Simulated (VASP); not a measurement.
# Ge2Sb2Se (Imm2) in VASP: single point with PBE

Aim: the single point of Ge2Sb2Se with PBE.

Everything below comes from runs of VASP 6.6.1. Logs are shortened: lines on timing, memory, paths and dates and some standing lists are left out, and cuts for length are marked.

**1. The cell of the first run**

The structure is orthorhombic, space group Imm2 (No. 44). Conventional cell: a = 4.254 Å, b = 12.116 Å, c = 5.938 Å, α = 90.00°, β = 90.00°, γ = 90.00°. Within 3.2 Å of Ge (site symmetry m) lie 1 Se at 2.44 Å and 3 Sb at 2.71 to 2.72 Å. Within 3.6 Å of Sb (site symmetry m) lie 3 Ge at 2.71 to 2.72 Å and 1 Sb at 3.43 Å. Within 3.2 Å of Se (site symmetry mm2) lie 2 Ge at 2.44 Å.

**2. Single point, PBE (atoms taken out)**

The input, INCAR:

```
SYSTEM = Ge2Sb2Se
  ALGO = Normal
  EDIFF = 1E-6
  ENCUT = 500
  GGA = PE
  GGA_COMPAT = .False.
  ISIF = 2
  ISMEAR = 0
  LASPH = .True.
  LCHARG = .True.
  LELF = .True.
  LREAL = .False.
  LVHAR = .True.
  LWAVE = .False.
  NBANDS = 30
  NELM = 120
  PREC = Accurate
  SIGMA = 0.15
```

The input, KPOINTS:

```
k-points
0
Gamma
  4 4 4
  0 0 0
```

The input, POSCAR:

```
Ge2Sb2Se
1.0
   -2.1268937555      6.0580037685      2.9688736342
    2.1268937555     -6.0580037685      2.9688736342
    2.1268937555      6.0580037685     -2.9688736342
Ge Sb Se
2 2 1
Direct
    0.6753012832      0.0136752852      0.6616259981
    0.3520492871      0.0136752852      0.3383740019
    0.0900213481      0.2315443933      0.8584769548
    0.3730674385      0.2315443933      0.1415230452
    0.7595606430      0.2595606430      0.5000000000
```

Potentials or basis: VASP PAW PBE potentials, release 64 (Ge_d, Sb, Se).

Started as:

```bash
$ cat potpaw_PBE.64/Ge_d/POTCAR potpaw_PBE.64/Sb/POTCAR potpaw_PBE.64/Se/POTCAR > POTCAR
$ mpirun -np 1 vasp_std > vasp.out
```

OUTCAR:

```text
SYSTEM = Ge2Sb2Se
   EDIFF = 1E-6
   ENCUT = 500
   GGA = PE
   ISIF = 2
   ISMEAR = 0
   LASPH = .True.
   LREAL = .False.
   NELM = 120
   PREC = Accurate

 ion  position               nearest neighbor table
   1  0.675  0.014  0.662-   5 2.44   3 2.71   4 2.72   4 2.72
   2  0.352  0.014  0.338-   5 2.44   4 2.71   3 2.72   3 2.72
   3  0.090  0.232  0.858-   1 2.71   2 2.72   2 2.72   4 3.43
   4  0.373  0.232  0.142-   2 2.71   1 2.72   1 2.72   3 3.43
   5  0.760  0.260  0.500-   1 2.44   2 2.44

  LATTYP: Found a body centered orthorhombic cell.
 ALAT       =     4.2537875110
 B/A-ratio  =     1.3958730315
 C/A-ratio  =     2.8482869691

  Lattice vectors:

 A1 = (  -2.1268937555,   6.0580037685,  -2.9688736342)
 A2 = (   2.1268937555,   6.0580037685,   2.9688736342)
 A3 = (   2.1268937555,  -6.0580037685,  -2.9688736342)

Analysis of symmetry for initial positions (statically):
=====================================================================
 Subroutine PRICEL returns:
 Original cell was already a primitive cell.

 Routine SETGRP: Setting up the symmetry group for a
 body centered orthorhombic supercell.

 Subroutine GETGRP returns: Found  4 space group operations
 (whereof  4 operations were pure point group operations)
 out of a pool of  8 trial point group operations.

The static configuration has the point symmetry C_2v.

Analysis of symmetry for dynamics (positions and initial velocities):
=====================================================================
 Subroutine PRICEL returns:
 Original cell was already a primitive cell.

 Routine SETGRP: Setting up the symmetry group for a
 body centered orthorhombic supercell.

 Subroutine GETGRP returns: Found  4 space group operations
 (whereof  4 operations were pure point group operations)
 out of a pool of  8 trial point group operations.

The dynamic configuration has the point symmetry C_2v.

 Subroutine INISYM returns: Found  4 space group operations
 (whereof  4 operations are pure point group operations),
 and found     1 'primitive' translations

----------------------------------------------------------------------------------------

                                     Primitive cell

  volume of cell :     153.0125

  direct lattice vectors                    reciprocal lattice vectors
    -2.126893755  6.058003768  2.968873634     0.000000000  0.082535439  0.168414039
     2.126893755 -6.058003768  2.968873634     0.235084615  0.000000000  0.168414039
     2.126893755  6.058003768 -2.968873634     0.235084615  0.082535439  0.000000000

  length of vectors
     7.073704642  7.073704642  7.073704642     0.187551026  0.289185174  0.249152313

  position of ions in fractional coordinates (direct lattice)
     0.675301283  0.013675285  0.661625998
     0.352049287  0.013675285  0.338374002
     0.090021348  0.231544393  0.858476955
     0.373067439  0.231544393  0.141523045
     0.759560643  0.259560643  0.500000000

  ion indices of the primitive-cell ions
   primitive index   ion index
                 1           1
                 2           2
                 3           3
                 4           4
                 5           5

----------------------------------------------------------------------------------------

 KPOINTS: k-points

Automatic generation of k-mesh.
 Grid dimensions read from file:
 generate k-points for:    4    4    4

 Generating k-lattice:

  Cartesian coordinates                     Fractional coordinates (reciprocal lattice)
     0.000000000  0.020633860  0.042103510     0.250000000  0.000000000  0.000000000
     0.058771154  0.000000000  0.042103510     0.000000000  0.250000000  0.000000000
     0.058771154  0.020633860  0.000000000     0.000000000  0.000000000  0.250000000

  Length of vectors
     0.046887756  0.072296293  0.062288078

  Shift w.r.t. Gamma in fractional coordinates (k-lattice)
     0.000000000  0.000000000  0.000000000

 Subroutine IBZKPT returns following result:
 ===========================================

 Found     18 irreducible k-points:

 Following reciprocal coordinates:
            Coordinates               Weight
  0.000000  0.000000  0.000000      1.000000
  0.250000 -0.000000  0.000000      4.000000
  0.500000 -0.000000  0.000000      2.000000
  0.000000  0.250000  0.000000      4.000000
  0.250000  0.250000  0.000000      8.000000
  0.500000  0.250000  0.000000      8.000000
[... 10 lines left out ...]
 -0.250000 -0.250000  0.250000      2.000000
  0.500000  0.500000  0.500000      1.000000
   k-points           NKPTS =     18   k-points in BZ     NKDIM =     18   number of bands    NBANDS=     30
   number of dos      NEDOS =    301   number of ions     NIONS =      5
   total plane-waves  NPLWV = 157464
   dimension x,y,z NGX =    54 NGY =   54 NGZ =   54
   dimension x,y,z NGXF=   108 NGYF=  108 NGZF=  108
   ions per type =               2   2   1
   NGX,Y,Z   is equivalent  to a cutoff of  12.69, 12.69, 12.69 a.u.
   NGXF,Y,Z  is equivalent  to a cutoff of  25.38, 25.38, 25.38 a.u.
 SYSTEM =  Ge2Sb2Se
   PREC   = accura    normal or accurate (medium, high low for compatibility)
   ISTART =      0    job   : 0-new  1-cont  2-samecut
   ICHARG =      2    charge: 1-file 2-atom 10-const
   ISPIN  =      1    spin polarized calculation?
   LNONCOLLINEAR =      F non collinear calculations
   LSORBIT =      F    spin-orbit coupling
   LASPH  =      T    aspherical Exc in radial PAW
   ENCUT  =  500.0 eV  36.75 Ry    6.06 a.u.  12.90 12.90 12.90*2*pi/ulx,y,z
   NELM   =    120;   NELMIN=  2; NELMDL= -5     # of ELM steps
   EDIFF  = 0.1E-05   stopping-criterion for ELM
   LREAL  =      F    real-space projection
   EDIFFG = 0.1E-04   stopping-criterion for IOM
   NSW    =      0    number of steps for IOM
   IBRION =     -1    ionic relax: 0-MD 1-quasi-New 2-CG
   NFREE  =      0    steps in history (QN), initial steepest desc. (CG)
   ISIF   =      2    stress and relaxation
   ISYM   =      2    0-nonsym 1-usesym 2-fastsym
   POTIM  = 0.5000    time-step for ionic-motion
   TEBEG  =    0.0;   TEEND  =   0.0 temperature during run
   PSTRESS=    0.0 pullay stress
   NELECT =      44.0000    total number of electrons
   NUPDOWN=      -1.0000    fix difference up-down
   EMIN   =  10.00;   EMAX   =-10.00  energy-range for DOS
   EFERMI =   0.00;   METHOD = LEGACY
   ISMEAR =     0;   SIGMA  =   0.15  broadening in eV -4-tet -1-fermi 0-gaus
   EFERMI_NEDOS =   21; number of points for ismear=-14 and -15
   IALGO  =     38    algorithm
   IMIX   =      4    mixing-type and parameters
     AMIX     =   0.40;   BMIX     =  1.00
     AMIX_MAG =   1.60;   BMIX_MAG =  1.00
  volume/ion in A,a.u.               =      30.60       206.52
  Fermi-wavevector in a.u.,A,eV,Ry     =   1.080563  2.041968 15.886382  1.167616
  Thomas-Fermi vector in A             =   2.216557
   LORBIT       =      0    0 simple, 1 ext, 2 COOP (PROOUT), +10 PAW based schemes
   GGA     = PE    functional components
   LHFCALC =     F    Hartree Fock is set to
   AEXX    =    0.0000 exact exchange contribution
   IVDW    =     0    specifies the selected vdW correction
   LEPSILON=     F    determine dielectric tensor
   LRPA    =     F    only Hartree local field effects (RPA)
 non-spin polarized calculation
 Gauss-broadening in eV      SIGMA  =   0.15
  energy-cutoff  :      500.00
  volume of cell :      153.01
 maximum number of plane-waves:      3908
 NGX is ok and might be reduce to    54

 number of electron      44.0000002 magnetization

 Free energy of the ion-electron system (eV)
  ---------------------------------------------------
  ext. energy  EPLUGINS =         0.00000000
  ---------------------------------------------------
  free energy    TOTEN  =       -20.66168721 eV

  energy without entropy =      -20.65135501  energy(sigma->0) =      -20.65652111

 E-fermi :   4.1919     XC(G=0):  -8.8251

 val. band max:        4.0743184979   @ k =   0.0000   0.2500   0.0000
 cond. band min:       4.2412764333   @ k =   0.5000  -0.0000   0.0000
 fundamental gap:      0.1669579355
 Fermi energy:         4.1919033597

 k-point     1 :       0.0000    0.0000    0.0000
  band No.  band energies     occupation
      1     -20.7469      2.00000
      2     -20.7409      2.00000
      3     -20.7258      2.00000
      4     -20.7257      2.00000
      5     -20.7098      2.00000
      6     -20.7083      2.00000
[... 22 lines left out ...]
     29       8.7669      0.00000
     30       9.1136      0.00000

 k-point     2 :       0.2500   -0.0000    0.0000
  band No.  band energies     occupation
      1     -20.7471      2.00000
      2     -20.7407      2.00000
      3     -20.7268      2.00000
      4     -20.7247      2.00000
      5     -20.7096      2.00000
      6     -20.7085      2.00000
[... 22 lines left out ...]
     29       8.4291      0.00000
     30       8.9230      0.00000

 k-point     3 :       0.5000   -0.0000    0.0000
  band No.  band energies     occupation
      1     -20.7473      2.00000
      2     -20.7406      2.00000
      3     -20.7273      2.00000
      4     -20.7242      2.00000
      5     -20.7094      2.00000
      6     -20.7088      2.00000
[... 22 lines left out ...]
     29       8.4129      0.00000
     30       8.8934      0.00000

 k-point     4 :       0.0000    0.2500    0.0000
  band No.  band energies     occupation
      1     -20.7467      2.00000
      2     -20.7403      2.00000
      3     -20.7263      2.00000
      4     -20.7248      2.00000
      5     -20.7105      2.00000
      6     -20.7095      2.00000
[... 22 lines left out ...]
     29       8.6416      0.00000
     30       8.8951      0.00000

 k-point     5 :       0.2500    0.2500    0.0000
  band No.  band energies     occupation
      1     -20.7468      2.00000
      2     -20.7402      2.00000
      3     -20.7271      2.00000
      4     -20.7240      2.00000
      5     -20.7103      2.00000
      6     -20.7098      2.00000
[... 22 lines left out ...]
     29       8.6619      0.00000
     30       8.9190      0.00000
[... 328 lines left out ...]
     29       8.7802      0.00000
     30       9.0740      0.00000

 k-point    16 :       0.5000   -0.2500    0.2500
  band No.  band energies     occupation
      1     -20.7474      2.00000
      2     -20.7403      2.00000
      3     -20.7282      2.00000
      4     -20.7234      2.00000
      5     -20.7093      2.00000
      6     -20.7089      2.00000
[... 22 lines left out ...]
     29       8.2852      0.00000
     30       9.5963      0.00000

 k-point    17 :      -0.2500   -0.2500    0.2500
  band No.  band energies     occupation
      1     -20.7473      2.00000
      2     -20.7406      2.00000
      3     -20.7273      2.00000
      4     -20.7242      2.00000
      5     -20.7094      2.00000
      6     -20.7088      2.00000
[... 22 lines left out ...]
     29       7.9105      0.00000
     30       9.7611      0.00000

 k-point    18 :       0.5000    0.5000    0.5000
  band No.  band energies     occupation
      1     -20.7475      2.00000
      2     -20.7401      2.00000
      3     -20.7289      2.00000
      4     -20.7227      2.00000
      5     -20.7093      2.00000
      6     -20.7089      2.00000
[... 22 lines left out ...]
     29       8.4884      0.00000
     30       9.7439      0.00000

------------------------ aborting loop because EDIFF is reached ----------------------------------------

  FORCE on cell =-STRESS in cart. coord.  units (eV):
  Direction    XX          YY          ZZ          XY          YZ          ZX
  --------------------------------------------------------------------------------------
  -------------------------------------------------------------------------------------
  Total        0.0791817     -0.0421931      0.1998647      0.0000000      0.0000000      0.0000000
  in kB        0.8291025     -0.4417996      2.0927612      0.0000000      0.0000000      0.0000000
  external PRESSURE =       0.8266881 kB  Pullay stress =       0.0000000 kB

 VOLUME and BASIS-vectors are now :
 -----------------------------------------------------------------------------
  energy-cutoff  :      500.00
  volume of cell :      153.01
      direct lattice vectors                 reciprocal lattice vectors
    -2.126893755  6.058003768  2.968873634     0.000000000  0.082535439  0.168414039
     2.126893755 -6.058003768  2.968873634     0.235084615  0.000000000  0.168414039
     2.126893755  6.058003768 -2.968873634     0.235084615  0.082535439  0.000000000

 POSITION                                       TOTAL-FORCE (eV/Angst)
 -----------------------------------------------------------------------------------
      0.00000      8.01627      0.08120        -0.000000     -0.037567      0.028361
      0.00000      4.09974      0.08120         0.000000      0.037567      0.028361
      2.12689      4.34331     -1.59402         0.000000      0.041442     -0.016015
      0.00000      1.71469      1.37485         0.000000     -0.041442     -0.016015
      0.00000      6.05800      1.54121        -0.000000      0.000000     -0.024692
 -----------------------------------------------------------------------------------
    total drift:                               -0.000002     -0.000001     -0.000749

  FREE ENERGIE OF THE ION-ELECTRON SYSTEM (eV)
  ---------------------------------------------------
  free  energy   TOTEN  =       -20.6616872138 eV

  energy  without entropy=      -20.6513550068  energy(sigma->0) =      -20.65652111
```

It took 4.1 min on 1 thread of Intel Xeon 8481C, shared host; peak memory 0.43 GiB.

What came out:

* Free energy: -20.6617 eV
* Pressure: 0.1 GPa
* Largest force: 0.047 eV/Å
* Band gap on the k mesh: zero (bands 22 and 23 overlap by 0.19 eV)

Forces in eV/Å, atoms in the order of the input:
```
Ge   0.000 -0.038  0.028
Ge   0.000  0.038  0.028
Sb   0.000  0.041 -0.016
Sb   0.000 -0.041 -0.016
Se   0.000  0.000 -0.025
```

Levels at points of the mesh, in eV from the Fermi level:
| k point | band 19 | band 20 | band 21 | band 22 | band 23 | band 24 | band 25 | band 26 |
| --- | --- | --- | --- | --- | --- | --- | --- | --- |
| (0.00, 0.00, 0.00) | -2.18 | -0.71 | -0.26 | 0.24 | 0.31 | 1.27 | 1.69 | 2.56 |
| (0.50, 0.00, 0.00) | -1.88 | -1.69 | -0.96 | -0.83 | 0.05 | 0.99 | 2.11 | 2.92 |
| (0.00, 0.50, 0.00) | -2.66 | -2.42 | -0.96 | -0.85 | 0.13 | 2.31 | 2.77 | 3.15 |
| (0.50, 0.50, 0.00) | -3.15 | -2.49 | -2.08 | -1.21 | 0.39 | 1.21 | 1.85 | 2.71 |
| (0.50, 0.50, 0.50) | -2.42 | -2.30 | -0.96 | -0.56 | 0.07 | 1.04 | 1.47 | 2.66 |

Caveat: the k points lie up to 0.39 Å⁻¹ apart; the cell differs from its parent crystal (atoms taken out); semilocal functionals underestimate gaps, and a narrow one can read as zero; spin-orbit coupling is left out, which moves the levels of the heavy elements.

The gap in the log of VASP goes by the Fermi energy; the results here count the filled bands.